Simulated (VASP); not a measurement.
# Tl (P6_3/mmc) in VASP: single point with r2SCAN

Aim: the single point of Tl with r2SCAN.

Everything below comes from runs of VASP 6.6.1. Logs are shortened: lines on timing, memory, paths and dates and some standing lists are left out, and cuts for length are marked.

### 1 The cell of the first run

Symmetry: P6_3/mmc, No. 194, hexagonal system. Conventional cell: a = 3.359 Å, b = 3.359 Å, c = 5.527 Å, α = 90.00°, β = 90.00°, γ = 120.00°. Tl (site symmetry -6m2) has 12 Tl at 3.36 to 3.38 Å within 4.4 Å.

### 2 Single point, r2SCAN

The input, POSCAR:

```
Tl
1.0
    3.3586503718      0.0000000000      0.0000000000
   -1.6793251859      2.9086765444      0.0000000000
    0.0000000000      0.0000000000      5.5272374987
Tl
2
Direct
    0.3333333333      0.6666666667      0.2500000000
    0.6666666667      0.3333333333      0.7500000000
```

The input, INCAR.step1:

```
SYSTEM = Tl
PREC = Accurate
ENCUT = 520
ISMEAR = 0
SIGMA = 0.1
LREAL = .False.
LASPH = .True.
NELM = 100
NBANDS = 20
GGA = PE
ALGO = Normal
EDIFF = 1E-4
LWAVE = .True.
LCHARG = .False.
```

The input, INCAR.step2:

```
SYSTEM = Tl
PREC = Accurate
ENCUT = 520
EDIFF = 1E-6
ISMEAR = 0
SIGMA = 0.1
LREAL = .False.
LASPH = .True.
NELM = 100
ALGO = Normal
ISIF = 2
LWAVE = .False.
LCHARG = .False.
METAGGA = R2SCAN
LMIXTAU = .True.
NBANDS = 20
ISTART = 1
```

The input, KPOINTS:

```
Automatic mesh
0
Gamma
  6 6 4
  0 0 0
```

Potentials or basis: VASP PAW PBE potentials, release 64 (Tl_d).

On the command line:

```bash
> cat potpaw_PBE.64/Tl_d/POTCAR > POTCAR
> cp INCAR.step1 INCAR
> mpirun -np 1 vasp_std > vasp.out
> cp INCAR.step2 INCAR
> mpirun -np 1 vasp_std > vasp.out
```

OUTCAR:

```text
SYSTEM = Tl
   PREC = Accurate
   ENCUT = 520
   EDIFF = 1E-6
   ISMEAR = 0
   LREAL = .False.
   LASPH = .True.
   NELM = 100
   ISIF = 2
   METAGGA = R2SCAN
   ISTART = 1

 ion  position               nearest neighbor table
   1  0.333  0.667  0.250-   2 3.38   2 3.38   2 3.38   2 3.38   2 3.38   2 3.38
   2  0.667  0.333  0.750-   1 3.38   1 3.38   1 3.38   1 3.38   1 3.38   1 3.38

  LATTYP: Found a hexagonal cell.
 ALAT       =     3.3586503718
 C/A-ratio  =     1.6456721858

  Lattice vectors:

 A1 = (   3.3586503718,   0.0000000000,   0.0000000000)
 A2 = (  -1.6793251859,   2.9086765444,   0.0000000000)
 A3 = (   0.0000000000,   0.0000000000,   5.5272374987)

Analysis of symmetry for initial positions (statically):
=====================================================================
 Subroutine PRICEL returns:
 Original cell was already a primitive cell.

 Routine SETGRP: Setting up the symmetry group for a
 hexagonal supercell.

 Subroutine GETGRP returns: Found 24 space group operations
 (whereof 12 operations were pure point group operations)
 out of a pool of 24 trial point group operations.

The static configuration has the point symmetry D_3d.
 The point group associated with its full space group is D_6h.

Analysis of symmetry for dynamics (positions and initial velocities):
=====================================================================
 Subroutine PRICEL returns:
 Original cell was already a primitive cell.

 Routine SETGRP: Setting up the symmetry group for a
 hexagonal supercell.

 Subroutine GETGRP returns: Found 24 space group operations
 (whereof 12 operations were pure point group operations)
 out of a pool of 24 trial point group operations.

The dynamic configuration has the point symmetry D_3d.
 The point group associated with its full space group is D_6h.

 Subroutine INISYM returns: Found 24 space group operations
 (whereof 12 operations are pure point group operations),
 and found     1 'primitive' translations

----------------------------------------------------------------------------------------

                                     Primitive cell

  volume of cell :      53.9968

  direct lattice vectors                    reciprocal lattice vectors
     3.358650372  0.000000000  0.000000000     0.297738642  0.171899485  0.000000000
    -1.679325186  2.908676544  0.000000000     0.000000000  0.343798970  0.000000000
     0.000000000  0.000000000  5.527237499     0.000000000  0.000000000  0.180922206

  length of vectors
     3.358650372  3.358650372  5.527237499     0.343798970  0.343798970  0.180922206

  position of ions in fractional coordinates (direct lattice)
     0.333333333  0.666666667  0.250000000
     0.666666667  0.333333333  0.750000000

  ion indices of the primitive-cell ions
   primitive index   ion index
                 1           1
                 2           2

----------------------------------------------------------------------------------------

 KPOINTS: Automatic mesh

Automatic generation of k-mesh.
 Grid dimensions read from file:
 generate k-points for:    6    6    4

 Generating k-lattice:

  Cartesian coordinates                     Fractional coordinates (reciprocal lattice)
     0.049623107  0.028649914  0.000000000     0.166666667  0.000000000  0.000000000
     0.000000000  0.057299828  0.000000000     0.000000000  0.166666667  0.000000000
     0.000000000  0.000000000  0.045230551     0.000000000  0.000000000  0.250000000

  Length of vectors
     0.057299828  0.057299828  0.045230551

  Shift w.r.t. Gamma in fractional coordinates (k-lattice)
     0.000000000  0.000000000  0.000000000

 Subroutine IBZKPT returns following result:
 ===========================================

 Found     21 irreducible k-points:

 Following reciprocal coordinates:
            Coordinates               Weight
  0.000000  0.000000  0.000000      1.000000
  0.166667  0.000000  0.000000      6.000000
  0.333333  0.000000  0.000000      6.000000
  0.500000  0.000000  0.000000      3.000000
  0.166667  0.166667  0.000000      6.000000
  0.333333  0.166667  0.000000     12.000000
[... 13 lines left out ...]
  0.333333  0.166667  0.500000     12.000000
  0.333333  0.333333  0.500000      2.000000
   k-points           NKPTS =     21   k-points in BZ     NKDIM =     21   number of bands    NBANDS=     20
   number of dos      NEDOS =    301   number of ions     NIONS =      2
   total plane-waves  NPLWV =  32928
   dimension x,y,z NGX =    28 NGY =   28 NGZ =   42
   dimension x,y,z NGXF=    56 NGYF=   56 NGZF=   84
   ions per type =               2
   NGX,Y,Z   is equivalent  to a cutoff of  13.86, 13.86, 12.63 a.u.
   NGXF,Y,Z  is equivalent  to a cutoff of  27.72, 27.72, 25.27 a.u.
 SYSTEM =  Tl
   PREC   = accura    normal or accurate (medium, high low for compatibility)
   ISTART =      1    job   : 0-new  1-cont  2-samecut
   ICHARG =      0    charge: 1-file 2-atom 10-const
   ISPIN  =      1    spin polarized calculation?
   LNONCOLLINEAR =      F non collinear calculations
   LSORBIT =      F    spin-orbit coupling
   LASPH  =      T    aspherical Exc in radial PAW
   ENCUT  =  520.0 eV  38.22 Ry    6.18 a.u.   6.24  6.24 10.28*2*pi/ulx,y,z
   NELM   =    100;   NELMIN=  2; NELMDL=  0     # of ELM steps
   EDIFF  = 0.1E-05   stopping-criterion for ELM
   LREAL  =      F    real-space projection
   EDIFFG = 0.1E-04   stopping-criterion for IOM
   NSW    =      0    number of steps for IOM
   IBRION =     -1    ionic relax: 0-MD 1-quasi-New 2-CG
   NFREE  =      0    steps in history (QN), initial steepest desc. (CG)
   ISIF   =      2    stress and relaxation
   ISYM   =      2    0-nonsym 1-usesym 2-fastsym
   POTIM  = 0.5000    time-step for ionic-motion
   TEBEG  =    0.0;   TEEND  =   0.0 temperature during run
   PSTRESS=    0.0 pullay stress
   NELECT =      26.0000    total number of electrons
   NUPDOWN=      -1.0000    fix difference up-down
   EMIN   =  10.00;   EMAX   =-10.00  energy-range for DOS
   EFERMI =   0.00;   METHOD = LEGACY
   ISMEAR =     0;   SIGMA  =   0.10  broadening in eV -4-tet -1-fermi 0-gaus
   EFERMI_NEDOS =   21; number of points for ismear=-14 and -15
   IALGO  =     38    algorithm
   IMIX   =      4    mixing-type and parameters
     AMIX     =   0.40;   BMIX     =  1.00
     AMIX_MAG =   1.60;   BMIX_MAG =  1.00
  volume/ion in A,a.u.               =      27.00       182.19
  Fermi-wavevector in a.u.,A,eV,Ry     =   1.283147  2.424797 22.401542  1.646467
  Thomas-Fermi vector in A             =   2.415417
   LORBIT       =      0    0 simple, 1 ext, 2 COOP (PROOUT), +10 PAW based schemes
   METAGGA = R2SCAN    functional components
   LHFCALC =     F    Hartree Fock is set to
   AEXX    =    0.0000 exact exchange contribution
   IVDW    =     0    specifies the selected vdW correction
   LEPSILON=     F    determine dielectric tensor
   LRPA    =     F    only Hartree local field effects (RPA)
 non-spin polarized calculation
 Gauss-broadening in eV      SIGMA  =   0.10
  energy-cutoff  :      520.00
  volume of cell :       54.00
 maximum number of plane-waves:      1472
 NGX is ok and might be reduce to    28
   NGX = 13   NGY = 13   NGZ = 21

 number of electron      25.9999999 magnetization

 Free energy of the ion-electron system (eV)
  ---------------------------------------------------
  ext. energy  EPLUGINS =         0.00000000
  ---------------------------------------------------
  free energy    TOTEN  =      -106.26203264 eV

  energy without entropy =     -106.25889633  energy(sigma->0) =     -106.26046449

 E-fermi :   7.2196     XC(G=0): -11.1560

 val. band max:        7.0920271827   @ k =   0.3333   0.0000   0.0000
 cond. band min:       7.2618828801   @ k =   0.3333   0.3333   0.2500
 fundamental gap:      0.1698556973
 Fermi energy:         7.2196229209

 k-point     1 :       0.0000    0.0000    0.0000
  band No.  band energies     occupation
      1      -5.3654      2.00000
      2      -5.1074      2.00000
      3      -5.0600      2.00000
      4      -5.0599      2.00000
      5      -5.0016      2.00000
      6      -5.0016      2.00000
[... 12 lines left out ...]
     19      18.4535      0.00000
     20      19.2078      0.00000

 k-point     2 :       0.1667    0.0000    0.0000
  band No.  band energies     occupation
      1      -5.2980      2.00000
      2      -5.1260      2.00000
      3      -5.0429      2.00000
      4      -4.9596      2.00000
      5      -4.9398      2.00000
      6      -4.9254      2.00000
[... 12 lines left out ...]
     19      18.6217      0.00000
     20      19.6232      0.00000

 k-point     3 :       0.3333    0.0000    0.0000
  band No.  band energies     occupation
      1      -5.4260      2.00000
      2      -5.1918      2.00000
      3      -5.1829      2.00000
      4      -5.0243      2.00000
      5      -4.9116      2.00000
      6      -4.8080      2.00000
[... 12 lines left out ...]
     19      16.8723      0.00000
     20      18.4153      0.00000

 k-point     4 :       0.5000    0.0000    0.0000
  band No.  band energies     occupation
      1      -5.5038      2.00000
      2      -5.3013      2.00000
      3      -5.2596      2.00000
      4      -5.0689      2.00000
      5      -4.8699      2.00000
      6      -4.8289      2.00000
[... 12 lines left out ...]
     19      16.4047      0.00000
     20      17.8276      0.00000

 k-point     5 :       0.1667    0.1667    0.0000
  band No.  band energies     occupation
      1      -5.2144      2.00000
      2      -5.2129      2.00000
      3      -5.1065      2.00000
      4      -5.0222      2.00000
      5      -4.9551      2.00000
      6      -4.8623      2.00000
[... 12 lines left out ...]
     19      17.2683      0.00000
     20      19.8167      0.00000

 k-point     6 :       0.3333    0.1667    0.0000
  band No.  band energies     occupation
      1      -5.3271      2.00000
      2      -5.2889      2.00000
      3      -5.1258      2.00000
      4      -5.0516      2.00000
      5      -4.8693      2.00000
      6      -4.8574      2.00000
[... 12 lines left out ...]
     19      15.9023      0.00000
     20      19.6702      0.00000

 k-point     7 :       0.3333    0.3333    0.0000
  band No.  band energies     occupation
      1      -5.3404      2.00000
      2      -5.0548      2.00000
      3      -5.0548      2.00000
      4      -4.9748      2.00000
      5      -4.9748      2.00000
      6      -4.9146      2.00000
[... 12 lines left out ...]
     19      14.2670      0.00000
     20      24.2312      0.00000
[... 208 lines left out ...]
 k-point    17 :       0.3333    0.0000    0.5000
  band No.  band energies     occupation
      1      -5.3083      2.00000
      2      -5.3083      2.00000
      3      -5.1890      2.00000
      4      -5.1890      2.00000
      5      -4.7980      2.00000
      6      -4.7980      2.00000
[... 12 lines left out ...]
     19      17.0709      0.00000
     20      17.0709      0.00000

 k-point    18 :       0.5000    0.0000    0.5000
  band No.  band energies     occupation
      1      -5.3495      2.00000
      2      -5.3495      2.00000
      3      -5.3074      2.00000
      4      -5.3074      2.00000
      5      -4.7859      2.00000
      6      -4.7859      2.00000
[... 12 lines left out ...]
     19      16.7822      0.00000
     20      16.7822      0.00000

 k-point    19 :       0.1667    0.1667    0.5000
  band No.  band energies     occupation
      1      -5.2270      2.00000
      2      -5.2270      2.00000
      3      -5.0676      2.00000
      4      -5.0676      2.00000
      5      -4.8876      2.00000
      6      -4.8876      2.00000
[... 12 lines left out ...]
     19      20.0747      0.00000
     20      20.0747      0.00000

 k-point    20 :       0.3333    0.1667    0.5000
  band No.  band energies     occupation
      1      -5.2765      2.00000
      2      -5.2765      2.00000
      3      -5.1574      2.00000
      4      -5.1574      2.00000
      5      -4.8501      2.00000
      6      -4.8501      2.00000
[... 12 lines left out ...]
     19      19.0006      0.00000
     20      19.0006      0.00000

 k-point    21 :       0.3333    0.3333    0.5000
  band No.  band energies     occupation
      1      -5.2404      2.00000
      2      -5.2404      2.00000
      3      -4.9898      2.00000
      4      -4.9898      2.00000
      5      -4.8519      2.00000
      6      -4.8519      2.00000
[... 12 lines left out ...]
     19      18.6703      0.00000
     20      18.6703      0.00000

------------------------ aborting loop because EDIFF is reached ----------------------------------------

  FORCE on cell =-STRESS in cart. coord.  units (eV):
  Direction    XX          YY          ZZ          XY          YZ          ZX
  --------------------------------------------------------------------------------------
  -------------------------------------------------------------------------------------
  Total        1.3294521      1.3294521      1.7951575      0.0000000      0.0000000      0.0000000
  in kB       39.4470852     39.4470852     53.2653495      0.0000000      0.0000000      0.0000000
  external PRESSURE =      44.0531733 kB  Pullay stress =       0.0000000 kB

 VOLUME and BASIS-vectors are now :
 -----------------------------------------------------------------------------
  energy-cutoff  :      520.00
  volume of cell :       54.00
      direct lattice vectors                 reciprocal lattice vectors
     3.358650372  0.000000000  0.000000000     0.297738642  0.171899485  0.000000000
    -1.679325186  2.908676544  0.000000000     0.000000000  0.343798970  0.000000000
     0.000000000  0.000000000  5.527237499     0.000000000  0.000000000  0.180922206

 POSITION                                       TOTAL-FORCE (eV/Angst)
 -----------------------------------------------------------------------------------
     -0.00000      1.93912      1.38181         0.000000      0.000000      0.000000
      1.67933      0.96956      4.14543        -0.000000     -0.000000      0.000000
 -----------------------------------------------------------------------------------
    total drift:                               -0.000000      0.000000      0.000000

  FREE ENERGIE OF THE ION-ELECTRON SYSTEM (eV)
  ---------------------------------------------------
  free  energy   TOTEN  =      -106.2620326415 eV

  energy  without entropy=     -106.2588963308  energy(sigma->0) =     -106.26046449
```

Run time: 63 s. Hardware: 1 thread of Intel Xeon 6975P-C, shared host; peak memory 0.19 GiB.

What came out:

```yaml
Free_energy: -106.2620 eV
Pressure: 4.4 GPa
Band_gap_on_the_k_mesh: zero (band 13 reaches 10.72 eV, above the bottom of band 14 at 4.65 eV)
```

Levels at points of the mesh, in eV from the Fermi level:
```csv
k point,band 11,band 12,band 13,band 14,band 15,band 16
"(0.00, 0.00, 0.00)",-10.93,-5.70,-3.30,8.98,8.98,10.99
"(0.50, 0.00, 0.00)",-6.03,-4.94,-0.86,0.25,1.35,4.07
"(0.00, 0.00, 0.50)",-9.40,-9.40,3.21,3.21,9.99,9.99
"(0.50, 0.00, 0.50)",-4.91,-4.91,-2.57,-2.57,6.10,6.10
```

Caveat: the k points lie up to 0.36 Å⁻¹ apart; the PAW data sets were made with another functional, which shifts forces and pressure a little; spin-orbit coupling is left out, which moves the levels of the heavy elements.
